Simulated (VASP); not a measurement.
Input of a VASP 6.6.1 run:

INCAR

```
PREC = Accurate ; ENCUT = 600
EDIFF = 1E-6 ; ISMEAR = 0
SIGMA = 0.1 ; LREAL = F
LASPH = T ; NELM = 120
ALGO = Normal ; ISIF = 2
LWAVE = F ; LCHARG = T
GGA = PE ; LELF = T
LVHAR = T ; NBANDS = 18
GGA_COMPAT = F
```

File KPOINTS:

```
regular mesh
0
Gamma
  4 4 4
```

File POSCAR:

```
Mg4Au
1.0
    4.5578689588      0.0000000000      0.0000000000
    0.0000000000      4.6049129354      0.0000000000
   -2.2195250442      0.0000000000      5.4165215532
Mg Au
4 1
Direct
    0.6445479158      0.5000000000      0.7844839101
    0.1444348697      0.0000000000      0.7905728139
    0.8555651303      0.0000000000      0.2094271861
    0.3554520842      0.5000000000      0.2155160899
    0.5000000000      0.0000000000      0.5000000000
```

Potentials or basis: VASP PAW PBE potentials, release 64 (Mg, Au).

Command:

```console
$ cat potpaw_PBE.64/Mg/POTCAR potpaw_PBE.64/Au/POTCAR > POTCAR
$ mpirun -np 1 vasp_std > vasp.out
```

Task: Predict the pressure.

Result: -0.1 GPa.

Task: Predict the band gap on the k mesh.

Result: Zero (an odd number of electrons rules out a gap without spin polarisation).

Forces in eV/Å, atoms in the order of the input:
```
Mg   0.001  0.000 -0.019
Mg  -0.004  0.000 -0.017
Mg   0.004  0.000  0.017
Mg  -0.001  0.000  0.019
Au   0.000  0.000  0.000
```

Caveat: the k points lie up to 0.37 Å⁻¹ apart, too coarse for converged energies and pressures of a metal; spin-orbit coupling is left out, which moves the levels of the heavy elements.

Timing: the PBE single point behind this (5 atoms in its input) took 90 s on one MPI rank of Intel Xeon 8481C. The host was shared with other jobs, which can slow a run.
